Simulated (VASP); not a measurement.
# KMgF3 (P4/mmm) in VASP: single point with HSE06

Aim: the single point of KMgF3 with HSE06.

Program: VASP 6.6.1. These are calculated values, not measurements. Logs are shortened: lines on timing, memory, paths and dates and some standing lists are left out, and cuts for length are marked.

### 1 The cell of the first run

Symmetry: P4/mmm, No. 123, tetragonal system. Conventional cell: a = 3.980 Å, b = 3.980 Å, c = 4.055 Å, α = 90.00°, β = 90.00°, γ = 90.00°. Within 3.7 Å of K (site symmetry 4/mmm) lie 12 F at 2.81 to 2.84 Å and 8 Mg at 3.47 Å. Within 2.6 Å of Mg (site symmetry 4/mmm) lie 6 F at 1.99 to 2.03 Å. Within 2.6 Å of F (site symmetry mmm) lie 2 Mg at 1.99 Å. Within 2.7 Å of F (site symmetry 4/mmm) lie 2 Mg at 2.03 Å.

### 2 Single point, HSE06 (uniaxial z strain +1.9%)

Contents of POSCAR:

```
KMgF3
1.0
    3.9802355751      0.0000000000      0.0000000000
    0.0000000000      3.9802355751      0.0000000000
    0.0000000000      0.0000000000      4.0550640039
K Mg F
1 1 3
Direct
    0.5000000000      0.5000000000      0.5000000000
    0.0000000000      0.0000000000      0.0000000000
    0.5000000000      0.0000000000      0.0000000000
    0.0000000000      0.5000000000      0.0000000000
    0.0000000000      0.0000000000      0.5000000000
```

Contents of INCAR.step1:

```
ALGO = Normal ; EDIFF = 1E-5
ENCUT = 520 ; GGA = PE
GGA_COMPAT = F ; ISIF = 2
ISMEAR = 0 ; LASPH = T
LCHARG = F ; LREAL = F
LWAVE = T ; NBANDS = 24
NELM = 120 ; PREC = Accurate
SIGMA = 0.01
```

Contents of INCAR.step2:

```
ALGO = Normal ; EDIFF = 1E-6
ENCUT = 520 ; GGA = PE
GGA_COMPAT = F ; HFSCREEN = 0.2079
ISIF = 2 ; ISMEAR = 0
ISTART = 1 ; LASPH = T
LCHARG = F ; LHFCALC = T
LREAL = F ; LWAVE = F
NBANDS = 24 ; NELM = 120
PREC = Accurate ; PRECFOCK = Normal
SIGMA = 0.01
```

Contents of KPOINTS:

```
k-points
0
Gamma
  4 4 4
```

Potentials or basis: VASP PAW PBE potentials, release 64 (K_sv, Mg, F).

Command:

```console
> cat potpaw_PBE.64/K_sv/POTCAR potpaw_PBE.64/Mg/POTCAR potpaw_PBE.64/F/POTCAR > POTCAR
> cp INCAR.step1 INCAR
> mpirun -np 1 vasp_std > vasp.out
> cp INCAR.step2 INCAR
> mpirun -np 1 vasp_std > vasp.out
```

OUTCAR:

```text
EDIFF = 1E-6
   ENCUT = 520
   GGA = PE
   HFSCREEN = 0.2079
   ISIF = 2
   ISMEAR = 0
   ISTART = 1
   LASPH = T
   LHFCALC = T
   LREAL = F
   NELM = 120
   PREC = Accurate
   PRECFOCK = Normal

 ion  position               nearest neighbor table
   1  0.500  0.500  0.500-   5 2.81   5 2.81   5 2.81   5 2.81   4 2.84   3 2.84   4 2.84   3 2.84
                             4 2.84   3 2.84   4 2.84   3 2.84   2 3.47   2 3.47   2 3.47   2 3.47
   2  0.000  0.000  0.000-   3 1.99   4 1.99   4 1.99   3 1.99   5 2.03   5 2.03   1 3.47   1 3.47
                             1 3.47   1 3.47   1 3.47   1 3.47   1 3.47   1 3.47
   3  0.500  0.000  0.000-   2 1.99   2 1.99   1 2.84   1 2.84   1 2.84   1 2.84
   4  0.000  0.500  0.000-   2 1.99   2 1.99   1 2.84   1 2.84   1 2.84   1 2.84
   5  0.000  0.000  0.500-   2 2.03   2 2.03   1 2.81   1 2.81   1 2.81   1 2.81

  LATTYP: Found a simple tetragonal cell.
 ALAT       =     3.9802355751
 C/A-ratio  =     1.0188000000

  Lattice vectors:

 A1 = (   3.9802355751,   0.0000000000,   0.0000000000)
 A2 = (   0.0000000000,   3.9802355751,   0.0000000000)
 A3 = (   0.0000000000,   0.0000000000,   4.0550640039)

Analysis of symmetry for initial positions (statically):
=====================================================================
 Subroutine PRICEL returns:
 Original cell was already a primitive cell.

 Routine SETGRP: Setting up the symmetry group for a
 simple tetragonal supercell.

 Subroutine GETGRP returns: Found 16 space group operations
 (whereof 16 operations were pure point group operations)
 out of a pool of 16 trial point group operations.

The static configuration has the point symmetry D_4h.

Analysis of symmetry for dynamics (positions and initial velocities):
=====================================================================
 Subroutine PRICEL returns:
 Original cell was already a primitive cell.

 Routine SETGRP: Setting up the symmetry group for a
 simple tetragonal supercell.

 Subroutine GETGRP returns: Found 16 space group operations
 (whereof 16 operations were pure point group operations)
 out of a pool of 16 trial point group operations.

The dynamic configuration has the point symmetry D_4h.

 Subroutine INISYM returns: Found 16 space group operations
 (whereof 16 operations are pure point group operations),
 and found     1 'primitive' translations

[... 99 lines left out ...]
   ISIF   =      2    stress and relaxation
   ISYM   =      3    0-nonsym 1-usesym 2-fastsym
   POTIM  = 0.5000    time-step for ionic-motion
   TEBEG  =    0.0;   TEEND  =   0.0 temperature during run
   PSTRESS=    0.0 pullay stress
   NELECT =      32.0000    total number of electrons
   NUPDOWN=      -1.0000    fix difference up-down
   EMIN   =  10.00;   EMAX   =-10.00  energy-range for DOS
   EFERMI =   0.00;   METHOD = LEGACY
   ISMEAR =     0;   SIGMA  =   0.01  broadening in eV -4-tet -1-fermi 0-gaus
   EFERMI_NEDOS =   21; number of points for ismear=-14 and -15
   IALGO  =     38    algorithm
   IMIX   =      1    mixing-type and parameters
     AMIX     =   0.40;   BMIX     =  1.00
     AMIX_MAG =   1.60;   BMIX_MAG =  1.00
  volume/ion in A,a.u.               =      12.85        86.70
  Fermi-wavevector in a.u.,A,eV,Ry     =   1.297736  2.452366 22.913831  1.684119
  Thomas-Fermi vector in A             =   2.429110
   LORBIT       =      0    0 simple, 1 ext, 2 COOP (PROOUT), +10 PAW based schemes
   GGA     = PE    functional components
   LHFCALC =     T    Hartree Fock is set to
   PRECFOCK=normal    Normal, Fast or Accurate (Low or Medium for compatibility)
   ENCUT4O =  -1.0   cutoff for four orbital integrals eV
   NKREDX  =     1    reduce k-point grid by
   NKREDY  =     1    reduce k-point grid by
   NKREDZ  =     1    reduce k-point grid by
   AEXX    =    0.2500 exact exchange contribution
   HFSCREEN=    0.2079 screening length (either q_TF or 0.3 A-1)
   HFSCREENC=   0.2079 screening length for correlation (either q_TF or 0.3 A-1)
   ENCUTFOCK=  -1.0 apply spherical cutoff to Coloumb kernel
   IVDW    =     0    specifies the selected vdW correction
   LEPSILON=     F    determine dielectric tensor
   LRPA    =     F    only Hartree local field effects (RPA)
 non-spin polarized calculation
 Gauss-broadening in eV      SIGMA  =   0.01
  energy-cutoff  :      520.00
  volume of cell :       64.24
 maximum number of plane-waves:      1759
 NGX is ok and might be reduce to    30

 number of electron      31.9999966 magnetization

 Free energy of the ion-electron system (eV)
  ---------------------------------------------------
  ext. energy  EPLUGINS =         0.00000000
  ---------------------------------------------------
  free energy    TOTEN  =       -29.54085072 eV

  energy without entropy =      -29.54085072  energy(sigma->0) =      -29.54085072

 E-fermi :  -3.2381     XC(G=0):  -7.8952

 val. band max:       -3.3680785773   @ k =   0.5000   0.5000   0.5000
 cond. band min:       6.0415945659   @ k =   0.0000   0.0000   0.0000
 fundamental gap:      9.4096731432
 Fermi energy:        -3.2380765666

 k-point     1 :       0.0000    0.0000    0.0000
  band No.  band energies     occupation
      1     -30.4843      2.00000
      2     -25.0272      2.00000
      3     -24.3943      2.00000
      4     -24.3354      2.00000
      5     -12.6422      2.00000
      6     -12.6237      2.00000
[... 475 lines left out ...]
     23      14.0774      0.00000
     24      14.3031      0.00000

------------------------ aborting loop because EDIFF is reached ----------------------------------------

  FORCE on cell =-STRESS in cart. coord.  units (eV):
  Direction    XX          YY          ZZ          XY          YZ          ZX
  --------------------------------------------------------------------------------------
  -------------------------------------------------------------------------------------
  Total        0.1910947      0.1910947     -0.4972958      0.0000000      0.0000000      0.0000000
  in kB        4.7658894      4.7658894    -12.4025255      0.0000000      0.0000000      0.0000000
  external PRESSURE =      -0.9569156 kB  Pullay stress =       0.0000000 kB

 VOLUME and BASIS-vectors are now :
 -----------------------------------------------------------------------------
  energy-cutoff  :      520.00
  volume of cell :       64.24
      direct lattice vectors                 reciprocal lattice vectors
     3.980235575  0.000000000  0.000000000     0.251241410  0.000000000  0.000000000
     0.000000000  3.980235575  0.000000000     0.000000000  0.251241410  0.000000000
     0.000000000  0.000000000  4.055064004     0.000000000  0.000000000  0.246605232

 POSITION                                       TOTAL-FORCE (eV/Angst)
 -----------------------------------------------------------------------------------
      1.99012      1.99012      2.02753         0.000000      0.000000      0.000000
      0.00000      0.00000      0.00000         0.000000      0.000000      0.000000
      1.99012      0.00000      0.00000         0.000000      0.000000      0.000000
      0.00000      1.99012      0.00000         0.000000      0.000000      0.000000
      0.00000      0.00000      2.02753         0.000000      0.000000      0.000000
 -----------------------------------------------------------------------------------
    total drift:                               -0.000417     -0.001265      0.000233

  FREE ENERGIE OF THE ION-ELECTRON SYSTEM (eV)
  ---------------------------------------------------
  free  energy   TOTEN  =       -29.5408507211 eV

  energy  without entropy=      -29.5408507211  energy(sigma->0) =      -29.54085072
```

OSZICAR.step1:

```text
N       E                     dE             d eps       ncg     rms          rms(c)
DAV:   1     0.226483232187E+03    0.22648E+03   -0.17542E+04   888   0.128E+03
DAV:   2    -0.145153738708E+02   -0.24100E+03   -0.23155E+03  1120   0.341E+02
DAV:   3    -0.261333012984E+02   -0.11618E+02   -0.11555E+02  1200   0.700E+01
DAV:   4    -0.266336731845E+02   -0.50037E+00   -0.50033E+00  1144   0.917E+00
DAV:   5    -0.266405338622E+02   -0.68607E-02   -0.68606E-02  1176   0.871E-01    0.899E+00
DAV:   6    -0.244384464248E+02    0.22021E+01   -0.71846E+00   992   0.189E+01    0.399E+00
DAV:   7    -0.244285015696E+02    0.99449E-02   -0.18587E-01  1040   0.276E+00    0.233E+00
DAV:   8    -0.244273117150E+02    0.11899E-02   -0.64098E-02  1096   0.233E+00    0.258E-01
DAV:   9    -0.244275797761E+02   -0.26806E-03   -0.98514E-03  1168   0.696E-01    0.136E-01
DAV:  10    -0.244279169680E+02   -0.33719E-03   -0.62831E-04  1032   0.176E-01    0.841E-02
DAV:  11    -0.244279163357E+02    0.63240E-06   -0.40759E-05  1104   0.500E-02
   1 F= -.24427916E+02 E0= -.24427916E+02  d E =-.440554E-46
```

Wall time 44 min (1 thread of Intel Xeon Platinum 8259CL at 2.50GHz (Skylake/Cascade Lake), shared host); peak memory 0.31 GiB.

Results:

* Free energy: -29.5409 eV
* Pressure: -0.1 GPa
* Band gap on the k mesh: 9.41 eV (least direct gap 9.72 eV)

Caveat: the cell differs from its parent crystal (uniaxial z strain +1.9%); the PAW data sets were made with another functional, which shifts forces and pressure a little.
